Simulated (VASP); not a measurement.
# MoS2 in VASP: notebook

The runs below take MoS2 through single point, with PBE, PBE+D3(BJ).

All numbers are computed with VASP 6.6.1; they aren't measurements. Logs are shortened: lines on timing, memory, paths and dates and some standing lists are left out, and cuts for length are marked.

### Step 1. The cell of the first run

The cell holds a slab with vacuum, 3 atoms: a = 3.160 Å, b = 3.160 Å, c = 26.284 Å, α = 90.00°, β = 90.00°, γ = 60.00°.

### Step 2. Single point, PBE

Input file INCAR:

```
  PREC = Accurate
  ENCUT = 400
  EDIFF = 1E-6
  ISMEAR = 0
  SIGMA = 0.02
  LREAL = F
  LASPH = T
  NELM = 120
  ALGO = Normal
  ISIF = 2
  LWAVE = F
  LCHARG = T
  LDIPOL = T
  IDIPOL = 3
  DIPOL = 0.5 0.5 0.500
  GGA = PE
  LELF = T
  LVHAR = T
  LVACPOTAV = T
  NBANDS = 20
  GGA_COMPAT = F
  NELMDL = -8
```

Input file KPOINTS:

```
Automatic mesh
0
Gamma
  12 12 1
```

Input file POSCAR:

```
MoS2
1.0
    3.1600000020      0.0000000000      0.0000000000
    1.5800000010      2.7366402780      0.0000000000
    0.0000000000      0.0000000000     26.2839217090
S Mo
2 1
Direct
    0.6666666667      0.6666666667      0.4402303642
    0.6666666667      0.6666666667      0.5597696358
    0.3333333333      0.3333333333      0.4999992396
```

Potentials or basis: VASP PAW PBE potentials, release 64 (S, Mo_sv).

Run with:

```sh
cat potpaw_PBE.64/S/POTCAR potpaw_PBE.64/Mo_sv/POTCAR > POTCAR
mpirun -np 1 vasp_std > vasp.out
```

OUTCAR:

```text
PREC = Accurate
   ENCUT = 400
   EDIFF = 1E-6
   ISMEAR = 0
   LREAL = F
   LASPH = T
   NELM = 120
   ISIF = 2
   GGA = PE
   NELMDL = -8

 ion  position               nearest neighbor table
   1  0.667  0.667  0.440-   3 2.41   3 2.41   3 2.41
   2  0.667  0.667  0.560-   3 2.41   3 2.41   3 2.41
   3  0.333  0.333  0.500-   1 2.41   1 2.41   1 2.41   2 2.41   2 2.41   2 2.41

  LATTYP: Found a hexagonal cell.
 ALAT       =     3.1600000023
 C/A-ratio  =     8.3176967374

  Lattice vectors:

 A1 = (  -1.5800000010,  -2.7366402780,   0.0000000000)
 A2 = (   3.1600000020,   0.0000000000,   0.0000000000)
 A3 = (   0.0000000000,   0.0000000000,  26.2839217090)

Analysis of symmetry for initial positions (statically):
=====================================================================
 Subroutine PRICEL returns:
 Original cell was already a primitive cell.

 Routine SETGRP: Setting up the symmetry group for a
 hexagonal supercell.

 Subroutine GETGRP returns: Found 12 space group operations
 (whereof 12 operations were pure point group operations)
 out of a pool of 24 trial point group operations.

The static configuration has the point symmetry D_3h.

Analysis of symmetry for dynamics (positions and initial velocities):
=====================================================================
 Subroutine PRICEL returns:
 Original cell was already a primitive cell.

 Routine SETGRP: Setting up the symmetry group for a
 hexagonal supercell.

 Subroutine GETGRP returns: Found 12 space group operations
 (whereof 12 operations were pure point group operations)
 out of a pool of 24 trial point group operations.

The dynamic configuration has the point symmetry D_3h.

 Subroutine INISYM returns: Found 12 space group operations
 (whereof 12 operations are pure point group operations),
 and found     1 'primitive' translations

----------------------------------------------------------------------------------------

                                     Primitive cell

  volume of cell :     227.2977

  direct lattice vectors                    reciprocal lattice vectors
     3.160000002  0.000000000  0.000000000     0.316455696 -0.182705781  0.000000000
     1.580000001  2.736640278  0.000000000     0.000000000  0.365411563  0.000000000
     0.000000000  0.000000000 26.283921709     0.000000000  0.000000000  0.038046073

  length of vectors
[... 77 lines left out ...]
   NELM   =    120;   NELMIN=  2; NELMDL= -8     # of ELM steps
   EDIFF  = 0.1E-05   stopping-criterion for ELM
   LREAL  =      F    real-space projection
   EDIFFG = 0.1E-04   stopping-criterion for IOM
   NSW    =      0    number of steps for IOM
   IBRION =     -1    ionic relax: 0-MD 1-quasi-New 2-CG
   NFREE  =      0    steps in history (QN), initial steepest desc. (CG)
   ISIF   =      2    stress and relaxation
   ISYM   =      2    0-nonsym 1-usesym 2-fastsym
   POTIM  = 0.5000    time-step for ionic-motion
   TEBEG  =    0.0;   TEEND  =   0.0 temperature during run
   PSTRESS=    0.0 pullay stress
   NELECT =      26.0000    total number of electrons
   NUPDOWN=      -1.0000    fix difference up-down
   EMIN   =  10.00;   EMAX   =-10.00  energy-range for DOS
   EFERMI =   0.00;   METHOD = LEGACY
   ISMEAR =     0;   SIGMA  =   0.02  broadening in eV -4-tet -1-fermi 0-gaus
   EFERMI_NEDOS =   21; number of points for ismear=-14 and -15
   IALGO  =     38    algorithm
   IMIX   =      4    mixing-type and parameters
     AMIX     =   0.40;   BMIX     =  1.00
     AMIX_MAG =   1.60;   BMIX_MAG =  1.00
  volume/ion in A,a.u.               =      75.77       511.29
  Fermi-wavevector in a.u.,A,eV,Ry     =   0.794696  1.501757  8.592644  0.631542
  Thomas-Fermi vector in A             =   1.900879
   LORBIT       =      0    0 simple, 1 ext, 2 COOP (PROOUT), +10 PAW based schemes
   GGA     = PE    functional components
   LHFCALC =     F    Hartree Fock is set to
   AEXX    =    0.0000 exact exchange contribution
   IVDW    =     0    specifies the selected vdW correction
   LEPSILON=     F    determine dielectric tensor
   LRPA    =     F    only Hartree local field effects (RPA)
 non-spin polarized calculation
 Gauss-broadening in eV      SIGMA  =   0.02
  energy-cutoff  :      400.00
  volume of cell :      227.30
 maximum number of plane-waves:      4149
 NGX is ok and might be reduce to    24

 number of electron      26.0000000 magnetization

 dipolmoment           0.000000      0.000000      0.000231 electrons x Angstroem

 Free energy of the ion-electron system (eV)
  ---------------------------------------------------
  ext. energy  EPLUGINS =         0.00000000
  ---------------------------------------------------
  free energy    TOTEN  =       -21.84401118 eV

  energy without entropy =      -21.84401118  energy(sigma->0) =      -21.84401118

 E-fermi :  -2.7852     XC(G=0):  -2.9479

 val. band max:       -2.8935925946   @ k =  -0.3333   0.3333   0.0000
 cond. band min:      -1.1257454518   @ k =  -0.3333   0.3333   0.0000
 fundamental gap:      1.7678471427
 Fermi energy:        -2.7852159041

 k-point     1 :       0.0000    0.0000    0.0000
  band No.  band energies     occupation
      1     -63.7351      2.00000
      2     -37.8922      2.00000
      3     -37.6603      2.00000
      4     -37.6603      2.00000
      5     -17.0242      2.00000
      6     -15.7381      2.00000
[... 426 lines left out ...]
     19       4.7137      0.00000
     20       6.7408      0.00000

------------------------ aborting loop because EDIFF is reached ----------------------------------------

  FORCE on cell =-STRESS in cart. coord.  units (eV):
  Direction    XX          YY          ZZ          XY          YZ          ZX
  --------------------------------------------------------------------------------------
  -------------------------------------------------------------------------------------
  Total        0.5793368      0.5793368     -0.1524145      0.0000000      0.0000000     -0.0000000
  in kB        4.0836335      4.0836335     -1.0743403      0.0000000      0.0000000     -0.0000000
  external PRESSURE =       2.3643089 kB  Pullay stress =       0.0000000 kB

 VOLUME and BASIS-vectors are now :
 -----------------------------------------------------------------------------
  energy-cutoff  :      400.00
  volume of cell :      227.30
      direct lattice vectors                 reciprocal lattice vectors
     3.160000002  0.000000000  0.000000000     0.316455696 -0.182705781  0.000000000
     1.580000001  2.736640278  0.000000000     0.000000000  0.365411563  0.000000000
     0.000000000  0.000000000 26.283921709     0.000000000  0.000000000  0.038046073

 POSITION                                       TOTAL-FORCE (eV/Angst)
 -----------------------------------------------------------------------------------
      3.16000      1.82443     11.57098        -0.000000     -0.000000      0.009058
      3.16000      1.82443     14.71294        -0.000000      0.000000     -0.009058
      1.58000      0.91221     13.14194         0.000000     -0.000000      0.000000
 -----------------------------------------------------------------------------------
    total drift:                                0.000000      0.000000      0.066853

  FREE ENERGIE OF THE ION-ELECTRON SYSTEM (eV)
  ---------------------------------------------------
  free  energy   TOTEN  =       -21.8440111790 eV

  energy  without entropy=      -21.8440111790  energy(sigma->0) =      -21.84401118

 vacuum level on the upper side and lower side of the slab         3.001         2.996
```

OSZICAR:

```text
N       E                     dE             d eps       ncg     rms          rms(c)
DAV:   1     0.128974442098E+03    0.12897E+03   -0.12021E+04  1064   0.813E+02
DAV:   2    -0.124599597849E+02   -0.14143E+03   -0.13832E+03  1080   0.195E+02
DAV:   3    -0.232011263048E+02   -0.10741E+02   -0.10680E+02  1032   0.490E+01
[... 17 lines left out ...]
DAV:  21    -0.218439825354E+02   -0.34458E-04   -0.20769E-06   760   0.391E-03    0.259E-03
DAV:  22    -0.218440017328E+02   -0.19197E-04   -0.67739E-07   732   0.327E-03    0.845E-04
DAV:  23    -0.218440071908E+02   -0.54580E-05   -0.16458E-07   728   0.117E-03    0.498E-04
DAV:  24    -0.218440106657E+02   -0.34748E-05   -0.11102E-07   664   0.800E-04    0.214E-04
DAV:  25    -0.218440111790E+02   -0.51333E-06   -0.64389E-09   552   0.285E-04
   1 F= -.21844011E+02 E0= -.21844011E+02  d E =-.277077E-16
```

It took 98 s on 1 thread of Intel Xeon 8481C, shared host; peak memory 0.3 GiB.

Results:

| Quantity | Value |
| --- | --- |
| Free energy | -21.8440 eV |
| Largest force | 0.009 eV/Å |
| Band gap on the k mesh | 1.77 eV |

Forces on the atoms (eV/Å):
```
S    0.000  0.000  0.009
S    0.000  0.000 -0.009
Mo   0.000  0.000  0.000
```

### Step 3. Single point, PBE

This run uses another cell than the first one.

Input file INCAR:

```
SYSTEM = MoS2
PREC = Accurate
ENCUT = 400
EDIFF = 1E-6
ISMEAR = 0
SIGMA = 0.02
LREAL = .FALSE.
LASPH = .TRUE.
NELM = 120
ALGO = Normal
ISIF = 2
LWAVE = .FALSE.
LCHARG = .FALSE.
LDIPOL = .TRUE.
IDIPOL = 3
DIPOL = 0.5 0.5 0.500
GGA = PE
NBANDS = 20
GGA_COMPAT = .FALSE.
NELMDL = -8
```

Input file KPOINTS:

```
regular mesh
0
G
  12 12 1
  0 0 0
```

Input file POSCAR:

```
MoS2
1.0
    3.1847944550      0.0000000000      0.0000000000
    1.5923972280      2.7581129040      0.0000000000
    0.0000000000      0.0000000000     26.2508795860
S Mo
2 1
Direct
    0.6666666667      0.6666666667      0.4404698082
    0.6666666667      0.6666666667      0.5595301918
    0.3333333333      0.3333333333      0.5000006507
```

Potentials or basis: VASP PAW PBE potentials, release 64 (S, Mo_sv).

Run with:

```sh
cat potpaw_PBE.64/S/POTCAR potpaw_PBE.64/Mo_sv/POTCAR > POTCAR
mpirun -np 1 vasp_std > vasp.out
```

OUTCAR:

```text
SYSTEM = MoS2
   PREC = Accurate
   ENCUT = 400
   EDIFF = 1E-6
   ISMEAR = 0
   LREAL = .FALSE.
   LASPH = .TRUE.
   NELM = 120
   ISIF = 2
   GGA = PE
   NELMDL = -8

 ion  position               nearest neighbor table
   1  0.667  0.667  0.440-   3 2.41   3 2.41   3 2.41
   2  0.667  0.667  0.560-   3 2.41   3 2.41   3 2.41
   3  0.333  0.333  0.500-   2 2.41   2 2.41   2 2.41   1 2.41   1 2.41   1 2.41

  LATTYP: Found a hexagonal cell.
 ALAT       =     3.1847944554
 C/A-ratio  =     8.2425663426

  Lattice vectors:

 A1 = (  -1.5923972280,  -2.7581129040,   0.0000000000)
 A2 = (   3.1847944550,   0.0000000000,   0.0000000000)
 A3 = (   0.0000000000,   0.0000000000,  26.2508795860)

Analysis of symmetry for initial positions (statically):
=====================================================================
 Subroutine PRICEL returns:
 Original cell was already a primitive cell.

 Routine SETGRP: Setting up the symmetry group for a
 hexagonal supercell.

 Subroutine GETGRP returns: Found 12 space group operations
[... 163 lines left out ...]

 E-fermi :  -2.8648     XC(G=0):  -2.9285

 val. band max:       -2.9574871956   @ k =   0.0000   0.0000   0.0000
 cond. band min:      -1.2902033666   @ k =  -0.3333   0.3333   0.0000
 fundamental gap:      1.6672838290
 Fermi energy:        -2.8647664610

 k-point     1 :       0.0000    0.0000    0.0000
  band No.  band energies     occupation
      1     -63.8198      2.00000
      2     -37.9607      2.00000
      3     -37.7583      2.00000
      4     -37.7583      2.00000
      5     -17.0194      2.00000
      6     -15.7222      2.00000
[... 426 lines left out ...]
     19       4.6655      0.00000
     20       6.6620      0.00000

------------------------ aborting loop because EDIFF is reached ----------------------------------------

 vacuum level on the upper side and lower side of the slab       (xc-potential included)        -0.010        -0.006

  FORCE on cell =-STRESS in cart. coord.  units (eV):
  Direction    XX          YY          ZZ          XY          YZ          ZX
  --------------------------------------------------------------------------------------
  -------------------------------------------------------------------------------------
  Total       -0.1320081     -0.1320081     -0.1533245     -0.0000000      0.0000000      0.0000000
  in kB       -0.9172207     -0.9172207     -1.0653318     -0.0000000      0.0000000      0.0000000
  external PRESSURE =      -0.9665911 kB  Pullay stress =       0.0000000 kB

 VOLUME and BASIS-vectors are now :
 -----------------------------------------------------------------------------
  energy-cutoff  :      400.00
  volume of cell :      230.59
      direct lattice vectors                 reciprocal lattice vectors
     3.184794455  0.000000000  0.000000000     0.313992006 -0.181283369  0.000000000
     1.592397228  2.758112904  0.000000000     0.000000000  0.362566738  0.000000000
     0.000000000  0.000000000 26.250879586     0.000000000  0.000000000  0.038093962

 POSITION                                       TOTAL-FORCE (eV/Angst)
 -----------------------------------------------------------------------------------
      3.18479      1.83874     11.56272        -0.000000     -0.000000      0.009318
      3.18479      1.83874     14.68816        -0.000000     -0.000000     -0.009318
      1.59240      0.91937     13.12546         0.000000      0.000000      0.000000
 -----------------------------------------------------------------------------------
    total drift:                                0.000000      0.000000     -0.056856

  FREE ENERGIE OF THE ION-ELECTRON SYSTEM (eV)
  ---------------------------------------------------
  free  energy   TOTEN  =       -21.8494808800 eV

  energy  without entropy=      -21.8494808800  energy(sigma->0) =      -21.84948088

 vacuum level on the upper side and lower side of the slab         2.951         2.955
```

It took 96 s on 1 thread of Intel Xeon 8481C, shared host; peak memory 0.3 GiB.

What came out:

| Property | Result |
| --- | --- |
| Free energy | -21.8495 eV |
| Largest force | 0.009 eV/Å |
| Band gap on the k mesh | 1.67 eV (least direct gap 1.68 eV) |

Forces in eV/Å, atoms in the order of the input:
```
S    0.000  0.000  0.009
S    0.000  0.000 -0.009
Mo   0.000  0.000  0.000
```

Levels at points of the mesh, in eV from the valence-band top:
```
           k point  band 9  band 10  band 11  band 12  band 13  band 14  band 15  band 16  band 17  band 18
(0.00, 0.00, 0.00)   -2.60    -1.77    -1.50    -1.50     0.00     2.76     2.76     3.01     3.01     5.40
(0.50, 0.00, 0.00)   -4.06    -3.15    -1.87    -0.97    -0.62     2.24     2.75     3.88     4.30     6.17
```

### Step 4. Single point, PBE+D3(BJ)

This run uses another cell than the first one.

Input file INCAR:

```
ALGO = Normal ; DIPOL = 0.5 0.5 0.500
EDIFF = 1E-6 ; ENCUT = 400
GGA = PE ; GGA_COMPAT = False
IDIPOL = 3 ; ISIF = 2
ISMEAR = 0 ; IVDW = 12
LASPH = True ; LCHARG = False
LDIPOL = True ; LREAL = False
LWAVE = False ; NBANDS = 20
NELM = 120 ; NELMDL = -8
PREC = Accurate ; SIGMA = 0.02
```

Input file KPOINTS:

```
k-points
0
Gamma
  12 12 1
```

POSCAR is that of step 3.

Run with:

```sh
cat potpaw_PBE.64/S/POTCAR potpaw_PBE.64/Mo_sv/POTCAR > POTCAR
mpirun -np 1 vasp_std > vasp.out
```

It took 83 s on 1 thread of Intel Xeon 8481C, shared host; peak memory 0.31 GiB.

It converged, with:

| Quantity | Value |
| --- | --- |
| Free energy | -22.7889 eV |
| Largest force | 0.111 eV/Å |
| Band gap on the k mesh | 1.67 eV (least direct gap 1.68 eV) |
| Dispersion energy per atom | -0.313 eV |

Forces on the atoms (eV/Å):
```
S    0.000  0.000  0.111
S    0.000  0.000 -0.111
Mo   0.000  0.000  0.000
```

Levels at points of the mesh, in eV from the valence-band top:
```csv
k point,band 11,band 12,band 13,band 14,band 15,band 16
"(0.00, 0.00, 0.00)",-1.50,-1.50,0.00,2.76,2.76,3.01
"(0.50, 0.00, 0.00)",-1.87,-0.97,-0.62,2.24,2.75,3.88
```

### Step 5. The runs side by side

| level | cell | gap on the mesh (eV) | largest force (eV/Å) |
| --- | --- | --- | --- |
| PBE | a = 3.160, b = 3.160, c = 26.284 Å, angles 90.0, 90.0, 60.0°, 3 atoms, atomic positions A | 1.77 | 0.01 |
| PBE | a = 3.185, b = 3.185, c = 26.251 Å, angles 90.0, 90.0, 60.0°, 3 atoms, atomic positions B | 1.67 | 0.01 |
| PBE+D3(BJ) | a = 3.185, b = 3.185, c = 26.251 Å, angles 90.0, 90.0, 60.0°, 3 atoms, atomic positions B | 1.67 | 0.11 |

Alike in all rows: task single point; potentials or basis VASP PAW PBE potentials, release 64 (S, Mo_sv); no spin polarisation; k mesh 12 × 12 × 1; cutoff (eV) 400; smearing gaussian 0.02 eV.

Total energies depend on the potentials used, so only differences within one code and one set of settings carry meaning.
